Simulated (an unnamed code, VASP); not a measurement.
**Cu2H3 in VASP and in the unnamed code**

```
CELL_PARAMETERS angstrom
2.84286 0.00000 0.00000
0.00000 2.84286 0.00000
0.00000 0.00000 4.47479
ATOMIC_POSITIONS crystal
Cu 0.00000 0.00000 0.72944
Cu 0.50000 0.50000 0.32738
H 0.50000 0.00000 0.92756
H 0.00000 0.50000 0.92756
H 0.00000 0.00000 0.35807
```

Change from the starting cell: species swapped into the Cu3Te2 type (P4mm, No. 99).

Alike in both runs: functional PBE; k mesh 6 × 6 × 4; occupations gaussian, width 0.1 eV; no spin polarisation.

The unnamed code relaxed the structure, and its values are those at the end. VASP's run is a single point on that final structure, the one shown.

```csv
,VASP,unnamed code
version,VASP 6.6.1,unnamed code
potentials or method,"VASP PAW PBE potentials, release 64 (Cu, H)","scalar-relativistic, plane waves, PAW"
plane-wave cutoff (eV),520,420
valence electrons in the cell,25,41
```

```tsv
	VASP	unnamed code	unnamed code less VASP
gap on the k mesh at the Fermi level (eV)	none	none	-
pressure (GPa)	0.1	0.0	-0.09
rms of the force components (eV/Å)	0.007	0.004	-0.0032
```

A gap of «none» marks a metal or a gap that the smearing closes. The functional is the same, so the differences come from potentials, cutoffs and numerics. VASP's potentials hold 25 valence electrons a cell and the unnamed code's 41, so a difference there can come from the potentials and not from the codes.

The k mesh is coarse, so the values compare programs but aren't converged.

How long it took:

|  | VASP | unnamed code |
| --- | --- | --- |
| wall time | not given | 32 s |
| run on | 1 core | 1 thread |
| processor | Intel Xeon Platinum 8259CL (Skylake/Cascade Lake) | Arm Neoverse V2 |
| launch command | `mpirun -np 1 vasp_std > vasp.out` | `dft run input.yaml --threads 1 --pin off --max-ram 2560MiB --backend cpu --events-out ev --progress --plain --runs-dir out` |

Each run was timed once on a host shared with other jobs, which can slow it. The unnamed code's time covers its whole relaxation, of 11 steps. The unnamed code was a development build.
